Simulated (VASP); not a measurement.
Here is a VASP 6.6.1 calculation.

INCAR

```
ALGO     = Normal         # electronic algorithm
EDIFF    = 1E-7           # SCF threshold, eV
EDIFFG   = -0.01          # ionic threshold
ENCUT    = 500            # plane-wave cutoff, eV
GGA      = PE             # functional
GGA_COMPAT= False        
IBRION   = 2              # ionic algorithm
ISIF     = 3              # what is computed and relaxed
ISMEAR   = 0              # smearing method
LASPH    = True           # aspherical terms in the spheres
LCHARG   = False          # write CHGCAR
LREAL    = False          # projectors in reciprocal space
LWAVE    = False          # write WAVECAR
NELM     = 120            # most SCF steps
NELMIN   = 4            
NSW      = 100            # ionic steps
PREC     = Accurate       # precision mode
SIGMA    = 0.1            # smearing width, eV
```

Contents of KPOINTS:

```
k-points
0
Gamma
  12 12 12
```

POSCAR

```
As2Se
1.0
   -2.6574734613      2.6574734613      2.5221815343
    2.6574734613     -2.6574734613      2.5221815343
    2.6574734613      2.6574734613     -2.5221815343
As Se
2 1
Direct
    0.7500000000      0.2500000000      0.5000000000
    0.2500000000      0.7500000000      0.5000000000
    0.0000000000      0.0000000000      0.0000000000
```

Potentials or basis: VASP PAW PBE potentials, release 64 (As, Se).

Launch:

```console
$ cat potpaw_PBE.64/As/POTCAR potpaw_PBE.64/Se/POTCAR > POTCAR
$ mpirun -np 1 vasp_std > vasp.out
```

Task: What does it give for the relaxed volume?

Result: 23.80 Å³/atom.

Task: Estimate the space group after relaxing (to 0.1 Å).

Result: I4/mmm (No. 139).

Task: Estimate the relaxed cell.

Result: a = 4.527 Å, b = 4.527 Å, c = 4.527 Å, α = 108.93°, β = 108.93°, γ = 110.56°.

Final structure:
```cif
data_structure
_symmetry_space_group_name_H-M 'P 1'
_symmetry_Int_Tables_number 1
_cell_length_a 4.5273
_cell_length_b 4.5273
_cell_length_c 4.5273
_cell_angle_alpha 108.932
_cell_angle_beta 108.932
_cell_angle_gamma 110.555
_cell_volume 71.41
loop_
_atom_site_label
_atom_site_type_symbol
_atom_site_fract_x
_atom_site_fract_y
_atom_site_fract_z
_atom_site_occupancy
As1 As 0.75000 0.25000 0.50000 1
As2 As 0.25000 0.75000 0.50000 1
Se1 Se 0.00000 0.00000 0.00000 1
```

The PBE cell relaxation behind this (3 atoms in its input) took 9.7 min of wall time on one MPI rank of Intel Xeon 8259CL. The host was shared with other jobs.
